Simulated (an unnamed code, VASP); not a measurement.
**One calculation of ScSn3Se, two programs**

```
CELL_PARAMETERS angstrom
6.22418 0.00000 0.00000
-3.11209 5.39030 0.00000
0.00000 0.00000 5.15236
ATOMIC_POSITIONS crystal
Sc 0.00000 0.00000 0.50000
Sn 0.50000 0.00000 0.50000
Sn 0.00000 0.50000 0.50000
Sn 0.50000 0.50000 0.50000
Se 0.00000 0.00000 0.00000
```

Alike in both runs: functional PBE; k mesh 3 × 3 × 4; occupations gaussian, width 0.1 eV; no spin polarisation.

The unnamed code relaxed the structure, and its values are those at the end. VASP's run is a single point on that final structure, the one shown.

|  | VASP | unnamed code |
| --- | --- | --- |
| version | VASP 6.6.1 | unnamed code |
| potentials or method | VASP PAW PBE potentials, release 64 (Sc_sv, Sn_d, Se) | scalar-relativistic, plane waves, PAW |
| plane-wave cutoff (eV) | 520 | 420 |
| valence electrons in the cell | 59 | 69 |

|  | VASP | unnamed code | unnamed code less VASP |
| --- | --- | --- | --- |
| gap on the k mesh at the Fermi level (eV) | none | none | - |
| pressure (GPa) | 0.2 | 0.2 | -0.01 |

A gap of «none» marks a metal or a gap that the smearing closes. VASP's potentials hold 59 valence electrons a cell and the unnamed code's 69, so a difference there can come from the potentials and not from the codes.

The k mesh is coarse, so the values compare programs but aren't converged.

Run times:

- unnamed code: 16 s of wall time on 1 thread of an AMD EPYC 7R43 (Zen 3), started by `dft run input.yaml --threads 1 --pin off --max-ram 2560MiB --backend cpu --events-out ev --progress --plain --runs-dir out`.

Each run was timed once on a shared host, so it is rough. The unnamed code's time covers its whole relaxation, of 3 steps. The unnamed code was a development build. These times show the scale of the cost.
